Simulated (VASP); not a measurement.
# MoRu2 (P-62m) in VASP: relaxation of cell and atoms with PBE

Aim: the relaxation of cell and atoms of MoRu2 with PBE.

All numbers are computed with VASP 6.6.1; they aren't measurements. Logs are shortened: lines on timing, memory, paths and dates and some standing lists are left out, and cuts for length are marked.

### Step 1. The cell of the first run

Symmetry: P-62m, No. 189, hexagonal system. Conventional cell: a = 4.561 Å, b = 4.561 Å, c = 4.966 Å, α = 90.00°, β = 90.00°, γ = 120.00°. Within 3.5 Å of Mo (site symmetry -6) lie 3 Mo at 2.63 Å and 9 Ru at 2.63 to 2.91 Å. Within 3.5 Å of Ru (site symmetry -62m) lie 6 Mo at 2.63 Å and 6 Ru at 2.91 Å. Within 3.5 Å of Ru (site symmetry m2m) lie 8 Ru at 2.63 to 2.91 Å and 4 Mo at 2.91 Å.

### Step 2. Relaxation of cell and atoms, PBE

INCAR

```
SYSTEM = MoRu2
PREC = Accurate
ENCUT = 600
EDIFF = 1E-7
ISMEAR = 0
SIGMA = 0.1
LREAL = .FALSE.
LASPH = .TRUE.
NELM = 100
ALGO = Fast
ISIF = 3
LWAVE = .FALSE.
LCHARG = .FALSE.
GGA = PE
IBRION = 2
NSW = 100
EDIFFG = -0.01
```

KPOINTS

```
Automatic mesh
0
G
  12 12 8
  0 0 0
```

POSCAR

```
MoRu2
1.0
    4.5609590600      0.0000000000      0.0000000000
   -2.2804795300      3.9499064100      0.0000000000
    0.0000000000      0.0000000000      4.9659082300
Mo Ru
2 4
Direct
    0.6666666700      0.3333333300      0.0000000000
    0.3333333300      0.6666666700      0.0000000000
    0.0000000000      0.0000000000      0.0000000000
    0.0000000000      0.3333333300      0.5000000000
    0.6666666700      0.6666666700      0.5000000000
    0.3333333300      0.0000000000      0.5000000000
```

Potentials or basis: VASP PAW PBE potentials, release 64 (Mo_sv, Ru_pv).

On the command line:

```
> cat potpaw_PBE.64/Mo_sv/POTCAR potpaw_PBE.64/Ru_pv/POTCAR > POTCAR
> mpirun -np 1 vasp_std > vasp.out
```

OUTCAR:

```text
SYSTEM = MoRu2
   PREC = Accurate
   ENCUT = 600
   EDIFF = 1E-7
   ISMEAR = 0
   LREAL = .FALSE.
   LASPH = .TRUE.
   NELM = 100
   ISIF = 3
   GGA = PE
   IBRION = 2
   NSW = 100
   EDIFFG = -0.01

 ion  position               nearest neighbor table
   1  0.667  0.333  0.000-   2 2.63   3 2.63   2 2.63   3 2.63   3 2.63   2 2.63   4 2.91   4 2.91
                             6 2.91   6 2.91   5 2.91   5 2.91
   2  0.333  0.667  0.000-   1 2.63   3 2.63   1 2.63   3 2.63   3 2.63   1 2.63   6 2.91   6 2.91
                             4 2.91   4 2.91   5 2.91   5 2.91
   3  0.000  0.000  0.000-   1 2.63   2 2.63   2 2.63   1 2.63   1 2.63   2 2.63   4 2.91   5 2.91
                             4 2.91   5 2.91   6 2.91   6 2.91
   4  0.000  0.333  0.500-   5 2.63   6 2.63   6 2.63   5 2.63   5 2.63   6 2.63   3 2.91   3 2.91
                             1 2.91   1 2.91   2 2.91   2 2.91
   5  0.667  0.667  0.500-   4 2.63   6 2.63   6 2.63   6 2.63   4 2.63   4 2.63   3 2.91   3 2.91
                             1 2.91   1 2.91   2 2.91   2 2.91
   6  0.333  0.000  0.500-   4 2.63   5 2.63   4 2.63   5 2.63   4 2.63   5 2.63   2 2.91   2 2.91
                             3 2.91   3 2.91   1 2.91   1 2.91

  LATTYP: Found a hexagonal cell.
 ALAT       =     4.5609590600
 C/A-ratio  =     1.0887859691

  Lattice vectors:

 A1 = (   4.5609590600,   0.0000000000,   0.0000000000)
 A2 = (  -2.2804795300,   3.9499064100,   0.0000000000)
 A3 = (   0.0000000000,   0.0000000000,   4.9659082300)

Analysis of symmetry for initial positions (statically):
=====================================================================
 Subroutine PRICEL returns:
 Original cell was already a primitive cell.

 Routine SETGRP: Setting up the symmetry group for a
 hexagonal supercell.

 Subroutine GETGRP returns: Found 12 space group operations
 (whereof 12 operations were pure point group operations)
 out of a pool of 24 trial point group operations.

The static configuration has the point symmetry D_3h.

Analysis of symmetry for dynamics (positions and initial velocities):
=====================================================================
 Subroutine PRICEL returns:
 Original cell was already a primitive cell.

 Routine SETGRP: Setting up the symmetry group for a
 hexagonal supercell.

 Subroutine GETGRP returns: Found 12 space group operations
 (whereof 12 operations were pure point group operations)
 out of a pool of 24 trial point group operations.

The dynamic configuration has the point symmetry D_3h.

 Subroutine INISYM returns: Found 12 space group operations
 (whereof 12 operations are pure point group operations),
 and found     1 'primitive' translations

[... 129 lines left out ...]
   AEXX    =    0.0000 exact exchange contribution
   IVDW    =     0    specifies the selected vdW correction
   LEPSILON=     F    determine dielectric tensor
   LRPA    =     F    only Hartree local field effects (RPA)
 conjugate gradient relaxation of ions
 non-spin polarized calculation
 RMM-DIIS sequential band-by-band and
 Gauss-broadening in eV      SIGMA  =   0.10
  energy-cutoff  :      600.00
  volume of cell :       89.46
 maximum number of plane-waves:      3018
   NGX = 19   NGY = 19   NGZ = 19

--------------------------------------- Ionic step        1  -------------------------------------------

 number of electron      83.9999987 magnetization

 Free energy of the ion-electron system (eV)
  ---------------------------------------------------
  ext. energy  EPLUGINS =         0.00000000
  ---------------------------------------------------
  free energy    TOTEN  =       -56.82077698 eV

  energy without entropy =      -56.78059440  energy(sigma->0) =      -56.80068569

------------------------ aborting loop because EDIFF is reached ----------------------------------------

  FORCE on cell =-STRESS in cart. coord.  units (eV):
  Direction    XX          YY          ZZ          XY          YZ          ZX
  --------------------------------------------------------------------------------------
  -------------------------------------------------------------------------------------
  Total        9.2624773      9.2624773    -20.8279087      0.0000000     -0.0000000      0.0000000
  in kB      165.8807799    165.8807798   -373.0049354      0.0000000     -0.0000000      0.0000000
  external PRESSURE =     -13.7477919 kB  Pullay stress =       0.0000000 kB
[... 101 lines left out ...]
  FREE ENERGIE OF THE ION-ELECTRON SYSTEM (eV)
  ---------------------------------------------------
  free  energy   TOTEN  =       -58.7636956225 eV

  energy  without entropy=      -58.7286458141  energy(sigma->0) =      -58.74617072

[... ionic steps 4 to 9 ...]

--------------------------------------- Ionic step       10  -------------------------------------------

 number of electron      84.0000006 magnetization

------------------------ aborting loop because EDIFF is reached ----------------------------------------
[... 75 lines left out ...]
--------------------------------------- Ionic step       12  -------------------------------------------

 number of electron      84.0000006 magnetization

 Free energy of the ion-electron system (eV)
  ---------------------------------------------------
  ext. energy  EPLUGINS =         0.00000000
  ---------------------------------------------------
  free energy    TOTEN  =       -58.77356387 eV

  energy without entropy =      -58.73962976  energy(sigma->0) =      -58.75659681

 E-fermi :  12.2560     XC(G=0): -13.7715

 val. band max:       12.2476936706   @ k =   0.2500   0.1667   0.1250
 cond. band min:      12.2570878769   @ k =   0.1667   0.1667   0.1250
 fundamental gap:      0.0093942063
 Fermi energy:        12.2560177917

 k-point     1 :       0.0000    0.0000    0.0000
  band No.  band energies     occupation
      1     -48.5585      2.00000
      2     -48.4100      2.00000
      3     -30.7262      2.00000
      4     -30.5712      2.00000
      5     -30.5712      2.00000
      6     -30.5268      2.00000
[... 1261 lines left out ...]
     49      14.6465      0.00000
     50      15.1397      0.00000

 [... further k-points ...]

------------------------ aborting loop because EDIFF is reached ----------------------------------------

  FORCE on cell =-STRESS in cart. coord.  units (eV):
  Direction    XX          YY          ZZ          XY          YZ          ZX
  --------------------------------------------------------------------------------------
  -------------------------------------------------------------------------------------
  Total       -0.0022193     -0.0022193     -0.0424750      0.0000000     -0.0000000      0.0000000
  in kB       -0.0410421     -0.0410421     -0.7855180      0.0000000     -0.0000000      0.0000000
  external PRESSURE =      -0.2892008 kB  Pullay stress =       0.0000000 kB
[... 21 lines left out ...]
  FREE ENERGIE OF THE ION-ELECTRON SYSTEM (eV)
  ---------------------------------------------------
  free  energy   TOTEN  =       -58.7735638670 eV

  energy  without entropy=      -58.7396297551  energy(sigma->0) =      -58.75659681

 reached required accuracy - stopping structural energy minimisation
```

OSZICAR:

```text
N       E                     dE             d eps       ncg     rms          rms(c)
DAV:   1     0.116828129488E+04    0.11683E+04   -0.55087E+04  9508   0.202E+03
[... 160 lines left out ...]
RMM:   3    -0.587735830802E+02    0.21257E-03   -0.45559E-04  9505   0.106E-01    0.434E-02
RMM:   4    -0.587735576305E+02    0.25450E-04   -0.16461E-04  9607   0.655E-02    0.270E-02
RMM:   5    -0.587735582578E+02   -0.62722E-06   -0.31667E-05  9996   0.235E-02    0.216E-02
RMM:   6    -0.587735639714E+02   -0.57136E-05   -0.10606E-05  9725   0.170E-02    0.614E-03
RMM:   7    -0.587735637721E+02    0.19930E-06   -0.56199E-06  9976   0.111E-02    0.211E-03
RMM:   8    -0.587735639252E+02   -0.15310E-06   -0.15841E-06  9515   0.466E-03    0.172E-03
RMM:   9    -0.587735638670E+02    0.58184E-07   -0.16835E-07  5768   0.181E-03
  12 F= -.58773564E+02 E0= -.58756597E+02  d E =-.173119E-04
```

It took 1.7 h on 1 thread of Oxide Virtual Turin-like, shared host; peak memory 0.49 GiB.

Results:

```
Free energy                           : -58.7736 eV
Relaxed volume                        : 14.44 Å³/atom
Relaxed cell                          : a = 4.781 Å, b = 4.781 Å, c = 4.376 Å, α = 90.00°, β = 90.00°, γ = 120.00°
Space group after relaxing (to 0.1 Å) : P-62m (No. 189)
Energy gained by relaxing             : 325.5 meV/atom
Ionic steps                           : 12
Pressure after relaxing               : 0.0 GPa
Largest force after relaxing          : 0.003 eV/Å
Band gap on the k mesh                : zero (bands 42 and 43 overlap by 0.81 eV)
```

Forces on the atoms (eV/Å):
```
Mo   0.000  0.000  0.000
Mo   0.000  0.000  0.000
Ru   0.000  0.000  0.000
Ru   0.002 -0.003  0.000
Ru   0.002  0.003  0.000
Ru  -0.003  0.000  0.000
```

The path:
```tsv
step	energy change (eV)	largest force (eV/Å)	pressure (GPa)	volume (Å³)
1	0.0000	0.0918	-1.37	89.46
2	-1.5600	0.1060	4.91	85.99
3	-1.9429	0.1038	-2.15	87.32
4	-1.9443	0.1250	-2.63	87.43
5	-1.9079	0.0429	7.21	84.61
6	-1.9515	0.1048	0.08	86.61
7	-1.9515	0.1042	0.13	86.59
8	-1.9526	0.0453	0.10	86.60
9	-1.9528	0.0096	0.08	86.60
10	-1.9528	0.0046	0.07	86.60
11	-1.9528	0.0001	-0.17	86.68
12	-1.9528	0.0032	-0.03	86.63
```

Final structure:
```xyz
6
Lattice="4.7815 0.0000 0.0000 -2.3907 4.1409 0.0000 0.0000 0.0000 4.3755" Properties=species:S:1:pos:R:3 pbc="T T T"
Mo    2.3907    1.3803    0.0000
Mo    0.0000    2.7606    0.0000
Ru    0.0000    0.0000    0.0000
Ru   -0.7907    1.3696    2.1878
Ru    1.6000    2.7713    2.1878
Ru    1.5815    0.0000    2.1878
```
